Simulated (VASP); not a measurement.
# MoS2: single point with LDA

System: MoS2, a slab with vacuum.

```
CELL_PARAMETERS angstrom
3.16317 0.00000 0.00000
-1.58158 2.73938 0.00000
0.00000 0.00000 21.52509
ATOMIC_POSITIONS crystal
Mo 0.66667 0.33333 0.14884
Mo 0.33333 0.66667 0.85116
S 0.33333 0.66667 0.22037
S 0.66667 0.33333 0.92275
S 0.33333 0.66667 0.07725
S 0.66667 0.33333 0.77963
```

```yaml
Program: VASP 6.6.1
Task: single point
Functional: LDA
Potentials_or_basis: VASP PAW LDA potentials, release 64 (Mo_sv, S)
Cutoff: 500 eV
k_mesh: 8 × 8 × 1
Occupations: methfessel-paxton, width 0.1 eV
Spin: no spin polarisation
Dipole_correction: no
Further_INCAR_settings: ALGO = Normal; EDIFF = 1e-06; NBANDS = 35
```

The largest force is 0.051 eV/Å. The band gap on the k mesh is 1.45 eV (least direct gap 2.00 eV).

Forces on the atoms (eV/Å):
```
Mo   0.000  0.000 -0.008
Mo   0.000  0.000  0.008
S    0.000  0.000 -0.027
S    0.000  0.000  0.051
S    0.000  0.000 -0.051
S    0.000  0.000  0.027
```

Levels at points of the mesh, in eV from the valence-band top:
| k point | band 22 | band 23 | band 24 | band 25 | band 26 | band 27 | band 28 | band 29 | band 30 | band 31 |
| --- | --- | --- | --- | --- | --- | --- | --- | --- | --- | --- |
| (0.00, 0.00, 0.00) | -1.96 | -1.96 | -1.74 | -0.55 | 0.00 | 2.42 | 2.42 | 2.43 | 2.43 | 2.72 |
| (0.50, 0.00, 0.00) | -2.20 | -1.40 | -1.35 | -1.05 | -1.02 | 1.88 | 1.90 | 2.37 | 2.47 | 3.35 |

It took 2.1 min on 1 thread of Intel Xeon 8481C, with other jobs on the host, peak memory 0.25 GiB.

Caveat: there is no dipole correction, which matters where the two faces differ.
